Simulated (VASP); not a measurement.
# BaB3 (Fm-3m) in VASP: single point with PBE

Aim: the single point of BaB3 with PBE.

All numbers are computed with VASP 6.6.1; they aren't measurements. Logs are shortened: lines on timing, memory, paths and dates and some standing lists are left out, and cuts for length are marked.

### Step 1. The cell of the first run

Symmetry: Fm-3m, No. 225, cubic system. The conventional cell has a = 6.390 Å, b = 6.390 Å, c = 6.390 Å, α = 90.00°, β = 90.00°, γ = 90.00°. Within 3.6 Å of Ba (site symmetry m-3m) lie 14 B at 2.77 to 3.19 Å. Within 3.6 Å of B (site symmetry m-3m) lie 8 B at 2.77 Å and 6 Ba at 3.19 Å. B (site symmetry -43m) has 4 Ba at 2.77 Å and 10 B at 2.77 to 3.19 Å within 3.6 Å.

### Step 2. Single point, PBE

Input file INCAR:

```
SYSTEM = BaB3
  PREC = Accurate
  ENCUT = 500
  EDIFF = 1E-6
  ISMEAR = 0
  SIGMA = 0.1
  LREAL = .FALSE.
  LASPH = .TRUE.
  NELM = 120
  ALGO = Normal
  ISIF = 2
  LWAVE = .FALSE.
  LCHARG = .FALSE.
  GGA = PE
  NBANDS = 18
  GGA_COMPAT = .FALSE.
```

Input file KPOINTS:

```
regular mesh
0
G
  6 6 6
  0 0 0
```

Input file POSCAR:

```
BaB3
1.0
    0.0000000000      3.1947502834      3.1947502834
    3.1947502834      0.0000000000      3.1947502834
    3.1947502834      3.1947502834      0.0000000000
Ba B
1 3
Direct
    0.0000000000      0.0000000000      0.0000000000
    0.5000000000      0.5000000000      0.5000000000
    0.2500000000      0.2500000000      0.2500000000
    0.7500000000      0.7500000000      0.7500000000
```

Potentials or basis: VASP PAW PBE potentials, release 64 (Ba_sv, B).

Command:

```
$ cat potpaw_PBE.64/Ba_sv/POTCAR potpaw_PBE.64/B/POTCAR > POTCAR
$ mpirun -np 1 vasp_std > vasp.out
```

OUTCAR:

```text
SYSTEM = BaB3
   PREC = Accurate
   ENCUT = 500
   EDIFF = 1E-6
   ISMEAR = 0
   LREAL = .FALSE.
   LASPH = .TRUE.
   NELM = 120
   ISIF = 2
   GGA = PE

 ion  position               nearest neighbor table
   1  0.000  0.000  0.000-   3 2.77   4 2.77   4 2.77   4 2.77   4 2.77   3 2.77   3 2.77   3 2.77
                             2 3.19   2 3.19   2 3.19   2 3.19   2 3.19   2 3.19
   2  0.500  0.500  0.500-   1 3.19   1 3.19   1 3.19   1 3.19   1 3.19   1 3.19
   3  0.250  0.250  0.250-   1 2.77   1 2.77   1 2.77   1 2.77
   4  0.750  0.750  0.750-   1 2.77   1 2.77   1 2.77   1 2.77

  LATTYP: Found a face centered cubic cell.
 ALAT       =     6.3895005668

  Lattice vectors:

 A1 = (   0.0000000000,   3.1947502834,   3.1947502834)
 A2 = (   3.1947502834,   0.0000000000,   3.1947502834)
 A3 = (   3.1947502834,   3.1947502834,   0.0000000000)

Analysis of symmetry for initial positions (statically):
=====================================================================
 Subroutine PRICEL returns:
 Original cell was already a primitive cell.

 Routine SETGRP: Setting up the symmetry group for a
 face centered cubic supercell.

 Subroutine GETGRP returns: Found 48 space group operations
 (whereof 48 operations were pure point group operations)
 out of a pool of 48 trial point group operations.

The static configuration has the point symmetry O_h .

Analysis of symmetry for dynamics (positions and initial velocities):
=====================================================================
 Subroutine PRICEL returns:
 Original cell was already a primitive cell.

 Routine SETGRP: Setting up the symmetry group for a
 face centered cubic supercell.

 Subroutine GETGRP returns: Found 48 space group operations
 (whereof 48 operations were pure point group operations)
 out of a pool of 48 trial point group operations.

The dynamic configuration has the point symmetry O_h .

 Subroutine INISYM returns: Found 48 space group operations
 (whereof 48 operations are pure point group operations),
 and found     1 'primitive' translations

----------------------------------------------------------------------------------------

                                     Primitive cell

  volume of cell :      65.2140

  direct lattice vectors                    reciprocal lattice vectors
     0.000000000  3.194750283  3.194750283    -0.156506755  0.156506755  0.156506755
     3.194750283  0.000000000  3.194750283     0.156506755 -0.156506755  0.156506755
     3.194750283  3.194750283  0.000000000     0.156506755  0.156506755 -0.156506755

  length of vectors
     4.518059179  4.518059179  4.518059179     0.271077651  0.271077651  0.271077651

  position of ions in fractional coordinates (direct lattice)
     0.000000000  0.000000000  0.000000000
     0.500000000  0.500000000  0.500000000
     0.250000000  0.250000000  0.250000000
     0.750000000  0.750000000  0.750000000

  ion indices of the primitive-cell ions
   primitive index   ion index
                 1           1
                 2           2
                 3           3
                 4           4

----------------------------------------------------------------------------------------

 KPOINTS: regular mesh

Automatic generation of k-mesh.
 Grid dimensions read from file:
 generate k-points for:    6    6    6

 Generating k-lattice:

  Cartesian coordinates                     Fractional coordinates (reciprocal lattice)
    -0.026084459  0.026084459  0.026084459     0.166666667  0.000000000  0.000000000
     0.026084459 -0.026084459  0.026084459     0.000000000  0.166666667  0.000000000
     0.026084459  0.026084459 -0.026084459     0.000000000  0.000000000  0.166666667

  Length of vectors
     0.045179609  0.045179609  0.045179609

  Shift w.r.t. Gamma in fractional coordinates (k-lattice)
     0.000000000  0.000000000  0.000000000

 Subroutine IBZKPT returns following result:
 ===========================================

 Found     16 irreducible k-points:

 Following reciprocal coordinates:
            Coordinates               Weight
  0.000000  0.000000  0.000000      1.000000
  0.166667  0.000000  0.000000      8.000000
  0.333333  0.000000  0.000000      8.000000
  0.500000  0.000000  0.000000      4.000000
  0.166667  0.166667  0.000000      6.000000
  0.333333  0.166667  0.000000     24.000000
[... 8 lines left out ...]
 -0.333333  0.333333  0.166667     24.000000
 -0.333333  0.500000  0.166667     12.000000
   k-points           NKPTS =     16   k-points in BZ     NKDIM =     16   number of bands    NBANDS=     18
   number of dos      NEDOS =    301   number of ions     NIONS =      4
   total plane-waves  NPLWV =  46656
   dimension x,y,z NGX =    36 NGY =   36 NGZ =   36
   dimension x,y,z NGXF=    72 NGYF=   72 NGZF=   72
   ions per type =               1   3
   NGX,Y,Z   is equivalent  to a cutoff of  13.25, 13.25, 13.25 a.u.
   NGXF,Y,Z  is equivalent  to a cutoff of  26.49, 26.49, 26.49 a.u.
 SYSTEM =  BaB3
   PREC   = accura    normal or accurate (medium, high low for compatibility)
   ISTART =      0    job   : 0-new  1-cont  2-samecut
   ICHARG =      2    charge: 1-file 2-atom 10-const
   ISPIN  =      1    spin polarized calculation?
   LNONCOLLINEAR =      F non collinear calculations
   LSORBIT =      F    spin-orbit coupling
   LASPH  =      T    aspherical Exc in radial PAW
   ENCUT  =  500.0 eV  36.75 Ry    6.06 a.u.   8.24  8.24  8.24*2*pi/ulx,y,z
   NELM   =    120;   NELMIN=  2; NELMDL= -5     # of ELM steps
   EDIFF  = 0.1E-05   stopping-criterion for ELM
   LREAL  =      F    real-space projection
   EDIFFG = 0.1E-04   stopping-criterion for IOM
   NSW    =      0    number of steps for IOM
   IBRION =     -1    ionic relax: 0-MD 1-quasi-New 2-CG
   NFREE  =      0    steps in history (QN), initial steepest desc. (CG)
   ISIF   =      2    stress and relaxation
   ISYM   =      2    0-nonsym 1-usesym 2-fastsym
   POTIM  = 0.5000    time-step for ionic-motion
   TEBEG  =    0.0;   TEEND  =   0.0 temperature during run
   PSTRESS=    0.0 pullay stress
   NELECT =      19.0000    total number of electrons
   NUPDOWN=      -1.0000    fix difference up-down
   EMIN   =  10.00;   EMAX   =-10.00  energy-range for DOS
   EFERMI =   0.00;   METHOD = LEGACY
   ISMEAR =     0;   SIGMA  =   0.10  broadening in eV -4-tet -1-fermi 0-gaus
   EFERMI_NEDOS =   21; number of points for ismear=-14 and -15
   IALGO  =     38    algorithm
   IMIX   =      4    mixing-type and parameters
     AMIX     =   0.40;   BMIX     =  1.00
     AMIX_MAG =   1.60;   BMIX_MAG =  1.00
  volume/ion in A,a.u.               =      16.30       110.02
  Fermi-wavevector in a.u.,A,eV,Ry     =   1.085290  2.050901 16.025680  1.177854
  Thomas-Fermi vector in A             =   2.221400
   LORBIT       =      0    0 simple, 1 ext, 2 COOP (PROOUT), +10 PAW based schemes
   GGA     = PE    functional components
   LHFCALC =     F    Hartree Fock is set to
   AEXX    =    0.0000 exact exchange contribution
   IVDW    =     0    specifies the selected vdW correction
   LEPSILON=     F    determine dielectric tensor
   LRPA    =     F    only Hartree local field effects (RPA)
 non-spin polarized calculation
 Gauss-broadening in eV      SIGMA  =   0.10
  energy-cutoff  :      500.00
  volume of cell :       65.21
 maximum number of plane-waves:      1676
 NGX is ok and might be reduce to    36
   NGX = 17   NGY = 17   NGZ = 17

 number of electron      19.0000001 magnetization

 Free energy of the ion-electron system (eV)
  ---------------------------------------------------
  ext. energy  EPLUGINS =         0.00000000
  ---------------------------------------------------
  free energy    TOTEN  =       -13.64747648 eV

  energy without entropy =      -13.63150587  energy(sigma->0) =      -13.63949117

 E-fermi :   3.0716     XC(G=0): -10.2368

 val. band max:        2.9987207057   @ k =   0.1667   0.0000   0.0000
 cond. band min:       3.1040335416   @ k =  -0.3333   0.1667   0.0000
 fundamental gap:      0.1053128358
 Fermi energy:         3.0715732564

 k-point     1 :       0.0000    0.0000    0.0000
  band No.  band energies     occupation
      1     -23.1042      2.00000
      2      -8.4021      2.00000
      3      -8.4021      2.00000
      4      -8.4021      2.00000
      5      -5.4147      2.00000
      6      -0.1680      2.00000
[... 10 lines left out ...]
     17       8.0857      0.00000
     18       8.0857      0.00000

 k-point     2 :       0.1667    0.0000    0.0000
  band No.  band energies     occupation
      1     -23.0870      2.00000
      2      -8.8137      2.00000
      3      -8.4350      2.00000
      4      -8.4350      2.00000
      5      -4.8027      2.00000
      6      -1.0111      2.00000
[... 10 lines left out ...]
     17       8.0054      0.00000
     18       8.0054      0.00000

 k-point     3 :       0.3333    0.0000    0.0000
  band No.  band energies     occupation
      1     -23.0521      2.00000
      2      -9.4080      2.00000
      3      -8.4983      2.00000
      4      -8.4983      2.00000
      5      -3.7848      2.00000
      6      -1.7853      2.00000
[... 10 lines left out ...]
     17      10.1320      0.00000
     18      10.1320      0.00000

 k-point     4 :       0.5000    0.0000    0.0000
  band No.  band energies     occupation
      1     -23.0344      2.00000
      2      -9.6476      2.00000
      3      -8.5290      2.00000
      4      -8.5290      2.00000
      5      -3.3623      2.00000
      6      -2.0050      2.00000
[... 10 lines left out ...]
     17      11.5478      0.00000
     18      11.5479      0.00000

 k-point     5 :       0.1667    0.1667    0.0000
  band No.  band energies     occupation
      1     -23.0813      2.00000
      2      -8.8246      2.00000
      3      -8.5024      2.00000
      4      -8.5024      2.00000
      5      -4.6135      2.00000
      6      -1.1739      2.00000
[... 10 lines left out ...]
     17       7.4240      0.00000
     18       9.1144      0.00000

 k-point     6 :       0.3333    0.1667    0.0000
  band No.  band energies     occupation
      1     -23.0523      2.00000
      2      -9.2516      2.00000
      3      -8.6052      2.00000
      4      -8.5823      2.00000
      5      -3.7321      2.00000
      6      -1.7241      2.00000
[... 10 lines left out ...]
     17       8.5825      0.00000
     18      10.8895      0.00000

 k-point     7 :       0.5000    0.1667    0.0000
  band No.  band energies     occupation
      1     -23.0288      2.00000
      2      -9.5283      2.00000
      3      -8.7468      2.00000
      4      -8.5963      2.00000
      5      -2.9665      2.00000
      6      -2.1033      2.00000
[... 10 lines left out ...]
     17      10.6937      0.00000
     18      11.3699      0.00000

 k-point     8 :      -0.3333    0.1667    0.0000
  band No.  band energies     occupation
      1     -23.0346      2.00000
      2      -9.4553      2.00000
      3      -8.7882      2.00000
      4      -8.5321      2.00000
      5      -3.1052      2.00000
      6      -1.9258      2.00000
[... 10 lines left out ...]
     17      10.3557      0.00000
     18      11.5563      0.00000
[... 61 lines left out ...]
     17       9.4527      0.00000
     18      10.8040      0.00000

 k-point    12 :      -0.3333    0.3333    0.0000
  band No.  band energies     occupation
      1     -23.0173      2.00000
      2      -9.2520      2.00000
      3      -9.2254      2.00000
      4      -8.6464      2.00000
      5      -2.3645      2.00000
      6      -2.1951      2.00000
[... 10 lines left out ...]
     17      10.6464      0.00000
     18      11.0477      0.00000

 k-point    13 :       0.5000    0.5000    0.0000
  band No.  band energies     occupation
      1     -23.0117      2.00000
      2      -9.5432      2.00000
      3      -8.7860      2.00000
      4      -8.7860      2.00000
      5      -3.1710      2.00000
      6      -2.3911      2.00000
[... 10 lines left out ...]
     17       8.8370      0.00000
     18      10.2620      0.00000

 k-point    14 :       0.5000    0.3333    0.1667
  band No.  band energies     occupation
      1     -23.0290      2.00000
      2      -9.3670      2.00000
      3      -8.8862      2.00000
      4      -8.6449      2.00000
      5      -2.9549      2.00000
      6      -1.8383      2.00000
[... 10 lines left out ...]
     17       9.6638      0.00000
     18      11.3686      0.00000

 k-point    15 :      -0.3333    0.3333    0.1667
  band No.  band energies     occupation
      1     -23.0172      2.00000
      2      -9.3647      2.00000
      3      -9.0514      2.00000
      4      -8.7120      2.00000
      5      -2.3624      2.00000
      6      -2.1586      2.00000
[... 10 lines left out ...]
     17      10.6562      0.00000
     18      11.0085      0.00000

 k-point    16 :      -0.3333    0.5000    0.1667
  band No.  band energies     occupation
      1     -23.0115      2.00000
      2      -9.3777      2.00000
      3      -9.0029      2.00000
      4      -8.8312      2.00000
      5      -2.7024      2.00000
      6      -1.9954      2.00000
[... 10 lines left out ...]
     17      10.0251      0.00000
     18      10.7689      0.00000

------------------------ aborting loop because EDIFF is reached ----------------------------------------

  FORCE on cell =-STRESS in cart. coord.  units (eV):
  Direction    XX          YY          ZZ          XY          YZ          ZX
  --------------------------------------------------------------------------------------
  -------------------------------------------------------------------------------------
  Total       -0.1730928     -0.1730928     -0.1730928     -0.0000000     -0.0000000      0.0000000
  in kB       -4.2525451     -4.2525451     -4.2525451     -0.0000000     -0.0000000      0.0000000
  external PRESSURE =      -4.2525451 kB  Pullay stress =       0.0000000 kB

 VOLUME and BASIS-vectors are now :
 -----------------------------------------------------------------------------
  energy-cutoff  :      500.00
  volume of cell :       65.21
      direct lattice vectors                 reciprocal lattice vectors
     0.000000000  3.194750283  3.194750283    -0.156506755  0.156506755  0.156506755
     3.194750283  0.000000000  3.194750283     0.156506755 -0.156506755  0.156506755
     3.194750283  3.194750283  0.000000000     0.156506755  0.156506755 -0.156506755

 POSITION                                       TOTAL-FORCE (eV/Angst)
 -----------------------------------------------------------------------------------
      0.00000      0.00000      0.00000        -0.000000     -0.000000     -0.000000
      3.19475      3.19475      3.19475        -0.000000     -0.000000     -0.000000
      1.59738      1.59738      1.59738         0.000000      0.000000      0.000000
      4.79213      4.79213      4.79213        -0.000000      0.000000      0.000000
 -----------------------------------------------------------------------------------
    total drift:                               -0.000000      0.000000      0.000000

  FREE ENERGIE OF THE ION-ELECTRON SYSTEM (eV)
  ---------------------------------------------------
  free  energy   TOTEN  =       -13.6474764760 eV

  energy  without entropy=      -13.6315058665  energy(sigma->0) =      -13.63949117
```

Run time: 11 s. Hardware: 1 thread of Intel Xeon (Emerald Rapids), shared host; peak memory 0.2 GiB.

What came out:

```yaml
Free_energy: -13.6475 eV
Pressure: -0.4 GPa
Band_gap_on_the_k_mesh: zero (an odd number of electrons rules out a gap without spin polarisation)
```

Levels at points of the mesh, in eV from the Fermi level:
| k point | band 7 | band 8 | band 9 | band 10 | band 11 | band 12 |
| --- | --- | --- | --- | --- | --- | --- |
| (0.00, 0.00, 0.00) | -1.86 | -1.86 | -1.86 | -0.96 | 0.09 | 0.09 |
| (0.50, 0.00, 0.00) | -2.77 | -2.19 | -2.19 | 0.61 | 1.60 | 1.60 |
| (0.50, 0.50, 0.00) | -4.03 | -0.94 | -0.94 | 1.29 | 1.82 | 1.82 |

Caveat: spin-orbit coupling is left out, which moves the levels of the heavy elements; an odd number of electrons without spin polarisation forces a metal; a magnetic or distorted state may lie lower.

The gap in the log of VASP goes by the Fermi energy; the results here count the filled bands.